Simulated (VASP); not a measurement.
# Mo (Im-3m) in VASP: relaxation of cell and atoms with PBE

Aim: the relaxation of cell and atoms of Mo with PBE.

All numbers are computed with VASP 6.6.1; they aren't measurements. Logs are shortened: lines on timing, memory, paths and dates and some standing lists are left out, and cuts for length are marked.

**1. The cell of the first run**

The structure is cubic, space group Im-3m (No. 229). The conventional cell has a = 3.163 Å, b = 3.163 Å, c = 3.163 Å, α = 90.00°, β = 90.00°, γ = 90.00°. Mo (site symmetry m-3m) has 14 Mo at 2.74 to 3.16 Å within 3.6 Å.

**2. Relaxation of cell and atoms, PBE**

INCAR reads:

```
PREC = Accurate
ENCUT = 500
EDIFF = 1E-7
ISMEAR = 0
SIGMA = 0.1
LREAL = F
LASPH = T
NELM = 120
ALGO = Normal
ISIF = 3
LWAVE = F
LCHARG = F
GGA = PE
IBRION = 2
NSW = 100
EDIFFG = -0.002
GGA_COMPAT = F
NELMIN = 4
```

KPOINTS reads:

```
regular mesh
0
Gamma
  18 18 18
```

POSCAR reads:

```
Mo
1.0
   -1.5816278928      1.5816278928      1.5816278928
    1.5816278928     -1.5816278928      1.5816278928
    1.5816278928      1.5816278928     -1.5816278928
Mo
1
Direct
    0.0000000000      0.0000000000      0.0000000000
```

Potentials or basis: VASP PAW PBE potentials, release 64 (Mo_sv).

On the command line:

```sh
$ cat potpaw_PBE.64/Mo_sv/POTCAR > POTCAR
$ mpirun -np 1 vasp_std > vasp.out
```

OUTCAR:

```text
PREC = Accurate
   ENCUT = 500
   EDIFF = 1E-7
   ISMEAR = 0
   LREAL = F
   LASPH = T
   NELM = 120
   ISIF = 3
   GGA = PE
   IBRION = 2
   NSW = 100
   EDIFFG = -0.002
   NELMIN = 4

 ion  position               nearest neighbor table
   1  0.000  0.000  0.000-

  LATTYP: Found a body centered cubic cell.
 ALAT       =     3.1632557856

  Lattice vectors:

 A1 = (  -1.5816278928,   1.5816278928,   1.5816278928)
 A2 = (   1.5816278928,  -1.5816278928,   1.5816278928)
 A3 = (   1.5816278928,   1.5816278928,  -1.5816278928)

Analysis of symmetry for initial positions (statically):
=====================================================================
 Subroutine PRICEL returns:
 Original cell was already a primitive cell.

 Routine SETGRP: Setting up the symmetry group for a
 body centered cubic supercell.

 Subroutine GETGRP returns: Found 48 space group operations
 (whereof 48 operations were pure point group operations)
 out of a pool of 48 trial point group operations.

The static configuration has the point symmetry O_h .

Analysis of symmetry for dynamics (positions and initial velocities):
=====================================================================
 Subroutine PRICEL returns:
 Original cell was already a primitive cell.

 Routine SETGRP: Setting up the symmetry group for a
 body centered cubic supercell.

 Subroutine GETGRP returns: Found 48 space group operations
 (whereof 48 operations were pure point group operations)
 out of a pool of 48 trial point group operations.

The dynamic configuration has the point symmetry O_h .

 Subroutine INISYM returns: Found 48 space group operations
 (whereof 48 operations are pure point group operations),
 and found     1 'primitive' translations

----------------------------------------------------------------------------------------

                                     Primitive cell

  volume of cell :      15.8261

  direct lattice vectors                    reciprocal lattice vectors
    -1.581627893  1.581627893  1.581627893     0.000000000  0.316129984  0.316129984
     1.581627893 -1.581627893  1.581627893     0.316129984  0.000000000  0.316129984
     1.581627893  1.581627893 -1.581627893     0.316129984  0.316129984  0.000000000

  length of vectors
     2.739459869  2.739459869  2.739459869     0.447075310  0.447075310  0.447075310

  position of ions in fractional coordinates (direct lattice)
     0.000000000  0.000000000  0.000000000

  ion indices of the primitive-cell ions
   primitive index   ion index
                 1           1

----------------------------------------------------------------------------------------

 KPOINTS: regular mesh

Automatic generation of k-mesh.
 Grid dimensions read from file:
 generate k-points for:   18   18   18

 Generating k-lattice:

  Cartesian coordinates                     Fractional coordinates (reciprocal lattice)
     0.000000000  0.017562777  0.017562777     0.055555556  0.000000000  0.000000000
     0.017562777  0.000000000  0.017562777     0.000000000  0.055555556  0.000000000
     0.017562777  0.017562777  0.000000000     0.000000000  0.000000000  0.055555556

  Length of vectors
     0.024837517  0.024837517  0.024837517

  Shift w.r.t. Gamma in fractional coordinates (k-lattice)
     0.000000000  0.000000000  0.000000000

 Subroutine IBZKPT returns following result:
 ===========================================

 Found    195 irreducible k-points:

 Following reciprocal coordinates:
            Coordinates               Weight
  0.000000  0.000000  0.000000      1.000000
  0.055556  0.000000  0.000000     12.000000
  0.111111  0.000000  0.000000     12.000000
  0.166667  0.000000  0.000000     12.000000
  0.222222  0.000000  0.000000     12.000000
  0.277778  0.000000  0.000000     12.000000
[... 16 lines left out ...]
  0.333333  0.111111  0.000000     48.000000
  0.388889  0.111111  0.000000     48.000000
 [... further k-points ...]
   k-points           NKPTS =    195   k-points in BZ     NKDIM =    195   number of bands    NBANDS=     11
   number of dos      NEDOS =    301   number of ions     NIONS =      1
   total plane-waves  NPLWV =   8000
   dimension x,y,z NGX =    20 NGY =   20 NGZ =   20
   dimension x,y,z NGXF=    40 NGYF=   40 NGZF=   40
   ions per type =               1
   NGX,Y,Z   is equivalent  to a cutoff of  12.14, 12.14, 12.14 a.u.
   NGXF,Y,Z  is equivalent  to a cutoff of  24.27, 24.27, 24.27 a.u.
 SYSTEM =  unknown system
   PREC   = accura    normal or accurate (medium, high low for compatibility)
   ISTART =      0    job   : 0-new  1-cont  2-samecut
   ICHARG =      2    charge: 1-file 2-atom 10-const
   ISPIN  =      1    spin polarized calculation?
   LNONCOLLINEAR =      F non collinear calculations
   LSORBIT =      F    spin-orbit coupling
   LASPH  =      T    aspherical Exc in radial PAW
   ENCUT  =  500.0 eV  36.75 Ry    6.06 a.u.   4.99  4.99  4.99*2*pi/ulx,y,z
   NELM   =    120;   NELMIN=  4; NELMDL= -5     # of ELM steps
   EDIFF  = 0.1E-06   stopping-criterion for ELM
   LREAL  =      F    real-space projection
   EDIFFG = -.2E-02   stopping-criterion for IOM
   NSW    =    100    number of steps for IOM
   IBRION =      2    ionic relax: 0-MD 1-quasi-New 2-CG
   NFREE  =      1    steps in history (QN), initial steepest desc. (CG)
   ISIF   =      3    stress and relaxation
   ISYM   =      2    0-nonsym 1-usesym 2-fastsym
   POTIM  = 0.5000    time-step for ionic-motion
   TEBEG  =    0.0;   TEEND  =   0.0 temperature during run
   PSTRESS=    0.0 pullay stress
   NELECT =      14.0000    total number of electrons
   NUPDOWN=      -1.0000    fix difference up-down
   EMIN   =  10.00;   EMAX   =-10.00  energy-range for DOS
   EFERMI =   0.00;   METHOD = LEGACY
   ISMEAR =     0;   SIGMA  =   0.10  broadening in eV -4-tet -1-fermi 0-gaus
   EFERMI_NEDOS =   21; number of points for ismear=-14 and -15
   IALGO  =     38    algorithm
   IMIX   =      4    mixing-type and parameters
     AMIX     =   0.40;   BMIX     =  1.00
     AMIX_MAG =   1.60;   BMIX_MAG =  1.00
  volume/ion in A,a.u.               =      15.83       106.80
  Fermi-wavevector in a.u.,A,eV,Ry     =   1.571544  2.969787 33.602994  2.469750
  Thomas-Fermi vector in A             =   2.673112
   LORBIT       =      0    0 simple, 1 ext, 2 COOP (PROOUT), +10 PAW based schemes
   GGA     = PE    functional components
   LHFCALC =     F    Hartree Fock is set to
   AEXX    =    0.0000 exact exchange contribution
   IVDW    =     0    specifies the selected vdW correction
   LEPSILON=     F    determine dielectric tensor
   LRPA    =     F    only Hartree local field effects (RPA)
 conjugate gradient relaxation of ions
 non-spin polarized calculation
 Gauss-broadening in eV      SIGMA  =   0.10
  energy-cutoff  :      500.00
  volume of cell :       15.83
 maximum number of plane-waves:       418
   NGX =  9   NGY =  9   NGZ =  9

--------------------------------------- Ionic step        1  -------------------------------------------

 number of electron      14.0000004 magnetization

 Free energy of the ion-electron system (eV)
  ---------------------------------------------------
  ext. energy  EPLUGINS =         0.00000000
  ---------------------------------------------------
  free energy    TOTEN  =       -10.93500470 eV

  energy without entropy =      -10.93231921  energy(sigma->0) =      -10.93366195

------------------------ aborting loop because EDIFF is reached ----------------------------------------

  FORCE on cell =-STRESS in cart. coord.  units (eV):
  Direction    XX          YY          ZZ          XY          YZ          ZX
  --------------------------------------------------------------------------------------
  -------------------------------------------------------------------------------------
  Total       -0.0166135     -0.0166135     -0.0166135      0.0000000      0.0000000      0.0000000
  in kB       -1.6818979     -1.6818979     -1.6818979      0.0000000      0.0000000      0.0000000
  external PRESSURE =      -1.6818979 kB  Pullay stress =       0.0000000 kB
[... 55 lines left out ...]
  energy  without entropy=      -10.9323165182  energy(sigma->0) =      -10.93364429

--------------------------------------- Ionic step        3  -------------------------------------------

 number of electron      14.0000004 magnetization

 Free energy of the ion-electron system (eV)
  ---------------------------------------------------
  ext. energy  EPLUGINS =         0.00000000
  ---------------------------------------------------
  free energy    TOTEN  =       -10.93501045 eV

  energy without entropy =      -10.93233340  energy(sigma->0) =      -10.93367193

 E-fermi :  12.4234     XC(G=0): -13.3247

 val. band max:       12.4016170866   @ k =   0.3889   0.1111   0.0000
 cond. band min:      12.4277643055   @ k =  -0.3889   0.4444   0.2778
 fundamental gap:      0.0261472189
 Fermi energy:        12.4234102236

 k-point     1 :       0.0000    0.0000    0.0000
  band No.  band energies     occupation
      1     -48.8732      2.00000
      2     -22.1661      2.00000
      3     -22.1661      2.00000
      4     -22.1661      2.00000
      5       5.2093      2.00000
      6      11.0647      2.00000
      7      11.0647      2.00000
      8      11.0647      2.00000
      9      14.0473      0.00000
     10      14.0473      0.00000
     11      27.2204      0.00000
[... 309 lines left out ...]
 k-point    24 :       0.3889    0.1111    0.0000
  band No.  band energies     occupation
      1     -48.6208      2.00000
      2     -23.4314      2.00000
      3     -22.6343      2.00000
      4     -22.2353      2.00000
      5       7.5590      2.00000
      6       9.2139      2.00000
      7      12.4016      1.24207
      8      13.9469      0.00000
      9      15.0617      0.00000
     10      17.7108      0.00000
     11      23.9630      0.00000

 [... further k-points ...]

------------------------ aborting loop because EDIFF is reached ----------------------------------------

  FORCE on cell =-STRESS in cart. coord.  units (eV):
  Direction    XX          YY          ZZ          XY          YZ          ZX
  --------------------------------------------------------------------------------------
  -------------------------------------------------------------------------------------
  Total        0.0009659      0.0009659      0.0009659     -0.0000000     -0.0000000      0.0000000
  in kB        0.0978482      0.0978482      0.0978482     -0.0000000     -0.0000000      0.0000000
  external PRESSURE =       0.0978482 kB  Pullay stress =       0.0000000 kB
[... 16 lines left out ...]
  FREE ENERGIE OF THE ION-ELECTRON SYSTEM (eV)
  ---------------------------------------------------
  free  energy   TOTEN  =       -10.9350104526 eV

  energy  without entropy=      -10.9323334012  energy(sigma->0) =      -10.93367193

 reached required accuracy - stopping structural energy minimisation
```

It took 39 s on 1 thread of Intel Xeon (Emerald Rapids), shared host; peak memory 0.15 GiB.

What came out:

```yaml
Free_energy: -10.9350 eV
Relaxed_volume: 15.82 Å³/atom
Relaxed_cell: a = 2.739 Å, b = 2.739 Å, c = 2.739 Å, α = 109.47°, β = 109.47°, γ = 109.47°
Space_group_after_relaxing_to_0.1_Å: Im-3m (No. 229)
Energy_gained_by_relaxing: 0.0 meV/atom
Ionic_steps: 3
Pressure_after_relaxing: 0.0 GPa
Band_gap_on_the_k_mesh: zero (bands 7 and 8 overlap by 5.26 eV)
```

Final structure:
```
CELL_PARAMETERS angstrom
-1.58127 1.58127 1.58127
1.58127 -1.58127 1.58127
1.58127 1.58127 -1.58127
ATOMIC_POSITIONS crystal
Mo 0.00000 0.00000 0.00000
```

Levels at points of the mesh, in eV from the Fermi level:
```tsv
k point	band 5	band 6	band 7	band 8	band 9	band 10
(0.00, 0.00, 0.00)	-7.21	-1.36	-1.36	-1.36	1.62	1.62
(0.50, 0.00, 0.00)	-5.27	-3.36	1.57	1.65	2.27	4.64
(0.50, 0.50, 0.50)	-5.37	-5.37	3.90	3.90	3.90	8.96
```

The gap in the log of VASP goes by the Fermi energy; the results here count the filled bands.